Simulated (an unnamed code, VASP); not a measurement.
**Ga4TeO in VASP and in the unnamed code**

```
CELL_PARAMETERS angstrom
4.43526 0.00000 0.00000
0.00000 4.43526 0.00000
0.00000 0.00000 7.32216
ATOMIC_POSITIONS crystal
Ga 0.00000 0.00000 0.67687
Ga 0.00000 0.00000 0.32313
Ga 0.50000 0.00000 0.00000
Ga 0.00000 0.50000 0.00000
Te 0.50000 0.50000 0.50000
O 0.00000 0.00000 0.00000
```

Change from the starting cell: species swapped into the AlTlF4 type (P4/mmm, No. 123).

Alike in both runs: functional PBE; k mesh 4 × 4 × 4; occupations gaussian, width 0.1 eV; no spin polarisation.

The unnamed code relaxed the structure, and its values are those at the end. VASP's run is a single point on that final structure, the one shown.

|  | VASP | unnamed code |
| --- | --- | --- |
| version | VASP 6.6.1 | unnamed code |
| potentials or method | VASP PAW PBE potentials, release 64 (Ga_d, Te, O) | scalar-relativistic, plane waves, PAW |
| plane-wave cutoff (eV) | 520 | 420 |
| valence electrons in the cell | 64 | 74 |

|  | VASP | unnamed code | unnamed code less VASP |
| --- | --- | --- | --- |
| gap on the k mesh at the Fermi level (eV) | none | none | - |
| pressure (GPa) | 0.1 | 0.0 | -0.06 |

A gap of «none» marks a metal or a gap that the smearing closes. VASP's potentials hold 64 valence electrons a cell and the unnamed code's 74, so a difference there can come from the potentials and not from the codes.

Spin-orbit coupling is off throughout.

How long it took:

- unnamed code: 95 s of wall time on 1 thread of an Arm Neoverse V1, started by `dft run input.yaml --threads 1 --pin off --max-ram 2560MiB --backend cpu --events-out ev --progress --plain --runs-dir out`.

Each run was timed once on a host shared with other jobs, which can slow it. The unnamed code's time covers its whole relaxation, of 12 steps. The unnamed code was a development build.
